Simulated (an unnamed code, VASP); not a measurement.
# InGa3As4 in VASP and in the unnamed code

Contents of INCAR:

```
PREC     = Accurate       # precision mode
ENCUT    = 520            # plane-wave cutoff, eV
EDIFF    = 1E-6           # SCF threshold, eV
ISMEAR   = 0              # smearing method
SIGMA    = 0.01           # smearing width, eV
LREAL    = Auto         
LASPH    = T              # aspherical terms in the spheres
NELM     = 80             # most SCF steps
ALGO     = Normal         # electronic algorithm
ISIF     = 2              # what is computed and relaxed
LWAVE    = F              # write WAVECAR
LCHARG   = T              # write CHGCAR
GGA      = PS             # functional
LVHAR    = T            
NBANDS   = 86             # bands
KPAR     = 2
```

Contents of KPOINTS:

```
Automatic mesh
0
Gamma
  6 6 6
```

Contents of POSCAR:

```
InGa3As4
1.0
   -5.7609723541      5.7609723541      0.0000000000
   -5.7662154798     -0.0052431257      5.7794283509
    0.0052431257      5.7662154798      5.7794283509
In Ga As
2 6 8
Direct
   -0.0006218841      0.0006218841      0.0006218841
    0.4993781159      0.0006218841      0.0006218841
    0.0000664285      0.4996333708      0.0002337723
    0.0000664285      0.0002337723      0.4996333708
    0.5000664285      0.4996333708      0.0002337723
    0.5000664285      0.0002337723      0.4996333708
   -0.0002340291      0.5002340291      0.5002340291
    0.4997659709      0.5002340291      0.5002340291
    0.8702204114      0.8702591292      0.3893000480
    0.3702204114      0.8702591292      0.3893000480
    0.8749217923      0.3750782077      0.3750782077
    0.8853604412      0.8646395588      0.8646395588
    0.3749217923      0.3750782077      0.3750782077
    0.3853604412      0.8646395588      0.8646395588
    0.8702204114      0.3893000480      0.8702591292
    0.3702204114      0.3893000480      0.8702591292
```

Input for the unnamed code:

```yaml
crystal:
  lattice:
    - [-5.7609723556, 5.7609723556, 0.0]
    - [-5.7662154794, -0.0052431237, 5.7794283525]
    - [0.0052431237, 5.7662154794, 5.7794283525]
  atoms:
    - { symbol: In, position: [-0.0006218839, 0.0006218839, 0.0006218839] }
    - { symbol: In, position: [0.4993781161, 0.0006218839, 0.0006218839] }
    - { symbol: Ga, position: [6.64285e-05, 0.4996333707, 0.0002337723] }
    - { symbol: Ga, position: [6.64285e-05, 0.0002337723, 0.4996333707] }
    - { symbol: Ga, position: [0.5000664285, 0.4996333707, 0.0002337723] }
    - { symbol: Ga, position: [0.5000664285, 0.0002337723, 0.4996333707] }
    - { symbol: Ga, position: [-0.0002340292, 0.5002340292, 0.5002340292] }
    - { symbol: Ga, position: [0.4997659708, 0.5002340292, 0.5002340292] }
    - { symbol: As, position: [0.8702204114, 0.8702591293, 0.3893000478] }
    - { symbol: As, position: [0.3702204114, 0.8702591293, 0.3893000478] }
    - { symbol: As, position: [0.874921792, 0.375078208, 0.375078208] }
    - { symbol: As, position: [0.8853604414, 0.8646395586, 0.8646395586] }
    - { symbol: As, position: [0.374921792, 0.375078208, 0.375078208] }
    - { symbol: As, position: [0.3853604414, 0.8646395586, 0.8646395586] }
    - { symbol: As, position: [0.8702204114, 0.3893000478, 0.8702591293] }
    - { symbol: As, position: [0.3702204114, 0.3893000478, 0.8702591293] }
basis:
  ecutwfc: 420
kpoints:
  mp_grid: { grid: [6, 6, 6] }
  band_path: { path: [VBM, CBM], npoints: 2 }
hamiltonian:
  xc: pbesol
scf:
  occupations: { method: gaussian, width: 0.01 }
output:
  forces: true
  stress: true
  eigenvalues: true
```

Alike in both runs: task single point; functional PBEsol; k mesh 6 × 6 × 6; occupations gaussian, width 0.01 eV; no spin polarisation.

|  | VASP | unnamed code |
| --- | --- | --- |
| version | VASP 6.6.1 | unnamed code |
| potentials or method | VASP PAW PBE potentials, release 64 (In_d, Ga_d, As) | scalar-relativistic, plane waves, PAW |
| plane-wave cutoff (eV) | 520 | 420 |
| valence electrons in the cell | 144 | 224 |

The unnamed code gave:

```
gap on the k mesh at the Fermi level (eV) : 0.06
least direct gap on the mesh (eV)         : 0.06
pressure (GPa)                            : 0.0
```

Task: Which values does VASP return?

Result: gap on the k mesh at the Fermi level (eV): 0.05; least direct gap on the mesh (eV): 0.05; pressure (GPa): 0.1.

VASP's potentials were made for PBE, not for PBEsol. VASP's potentials hold 144 valence electrons a cell and the unnamed code's 224, so a difference there can come from the potentials and not from the codes. The unnamed code's warnings: band edges overlap.

Cost of the runs:

- unnamed code: 220 s of wall time on 4 threads of an Intel Xeon Platinum 8488C (Sapphire Rapids), started by `dft run input.yaml --threads 4 --pin off --max-ram 10240MiB --backend cpu --events-out ev --progress --plain --runs-dir out`.

Each time is that of a single run on a host shared with other jobs, which can slow it. A time includes anything else that the run computed. The unnamed code was a development build.
